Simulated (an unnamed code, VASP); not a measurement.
## ScIn3N2 in VASP and in the unnamed code

The input INCAR:

```
  PREC = Accurate
  ENCUT = 600
  EDIFF = 1E-6
  ISMEAR = 0
  SIGMA = 0.1
  LREAL = False
  LASPH = True
  NELM = 60
  ALGO = Normal
  ISIF = 3
  LWAVE = False
  LCHARG = False
  GGA = PE
  IBRION = 2
  NSW = 100
  EDIFFG = -0.01
```

KPOINTS

```
regular mesh
0
Gamma
  12 12 4
```

File POSCAR:

```
ScIn3N2
1.0
    3.3003704896      0.0000000000      0.0000000000
   -1.6501852448      2.8582046859      0.0000000000
    0.0000000000      0.0000000000     11.3060721930
Sc In N
1 3 2
Direct
    0.0000000000      0.0000000000      0.0000000000
    0.6666666667      0.3333333333      0.2346777351
    0.3333333333      0.6666666667      0.7653222649
    0.0000000000      0.0000000000      0.5000000000
    0.6666666667      0.3333333333      0.8915955515
    0.3333333333      0.6666666667      0.1084044485
```

Input for the unnamed code:

```yaml
crystal:
  lattice:
    - [3.3003704896, 0.0, 0.0]
    - [-1.6501852448, 2.8582046859, 0.0]
    - [0.0, 0.0, 11.306072193]
  atoms:
    - { symbol: Sc, position: [0.0, 0.0, 0.0] }
    - { symbol: In, position: [0.6666666667, 0.3333333333, 0.2346777351] }
    - { symbol: In, position: [0.3333333333, 0.6666666667, 0.7653222649] }
    - { symbol: In, position: [0.0, 0.0, 0.5] }
    - { symbol: "N", position: [0.6666666667, 0.3333333333, 0.8915955515] }
    - { symbol: "N", position: [0.3333333333, 0.6666666667, 0.1084044485] }
basis:
  ecutwfc: 420
kpoints:
  mp_grid: { grid: [12, 12, 4] }
hamiltonian:
  xc: pbe
scf:
  occupations: { method: gaussian, width: 0.1 }
output:
  forces: true
  stress: true
  eigenvalues: true
relax:
  adjacent_minimum: "off"
  f_tol: 0.01
  max_steps: 80
  cell: { stress_tol: 0.05 }
```

Alike in both runs: task relaxation of cell and atoms; functional PBE; k mesh 12 × 12 × 4; occupations gaussian, width 0.1 eV; no spin polarisation.

|  | VASP | unnamed code |
| --- | --- | --- |
| version | VASP 6.6.1 | unnamed code |
| potentials or method | VASP PAW PBE potentials, release 64 (Sc_sv, In_d, N) | scalar-relativistic, plane waves, PAW |
| plane-wave cutoff (eV) | 600 | 420 |
| valence electrons in the cell | 60 | 60 |

VASP gave:

* gap on the k mesh at the Fermi level, each at its own relaxed structure (eV): none
* relaxed volume (Å³/atom): 17.87
* relaxed length of the cell vector where the two differ most in proportion (Å): 3.308

Problem. Which values does the unnamed code return?

Solution. gap on the k mesh at the Fermi level, each at its own relaxed structure (eV): none; relaxed volume (Å³/atom): 17.85; relaxed length of the cell vector where the two differ most in proportion (Å): 3.305.

A gap of «none» marks a metal or a gap that the smearing closes.

Time and hardware:

- unnamed code: 34 s of wall time on 1 thread of an Intel Xeon 6975P-C (Granite Rapids), started by `dft run input.yaml --threads 1 --pin off --max-ram 2560MiB --backend cpu --events-out ev --progress --plain --runs-dir out`.

Each time is that of a single run on a shared host, so it is rough. The unnamed code's time covers its whole relaxation, of 4 steps. The unnamed code was a development build.
